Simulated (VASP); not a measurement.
Si16C16O (a cell with a defect), 33 atoms in the cell. The cell holds a defect, 33 atoms: a = 7.586 Å, b = 7.586 Å, c = 7.586 Å, α = 109.47°, β = 109.47°, γ = 109.47°. 

| Property | Result |
| --- | --- |
| Program | VASP 6.6.1 |
| Task | single point |
| Functional | PBE |
| Potentials or basis | VASP PAW PBE potentials, release 64 (Si, C, O) |
| Cutoff | 520 eV |
| k mesh | 1 × 1 × 1, shifted |
| Occupations | fermi-dirac, width 0.01 eV |
| Spin | no spin polarisation |
| Dipole correction | no |
| Further INCAR settings | LREAL = Auto; ALGO = Normal; EDIFF = 1e-06; NBANDS = 89 |

Potentials or basis: VASP PAW PBE potentials, release 64 (Si, C, O).

The run is started by

```console
$ cat potpaw_PBE.64/Si/POTCAR potpaw_PBE.64/C/POTCAR potpaw_PBE.64/O/POTCAR > POTCAR
$ mpirun -np 1 vasp_std > vasp.out
```

Hardware: 1 thread of Intel(R) Xeon(R) Processor (Emerald Rapids), on a shared host.

**Question.** Estimate the wall time of this run.

**Answer.** Run time: 3 min on 1 thread of Intel(R) Xeon(R) Processor (Emerald Rapids), on a shared host, peak memory 0.39 GiB. Counts: scf iterations 16, k points 1.
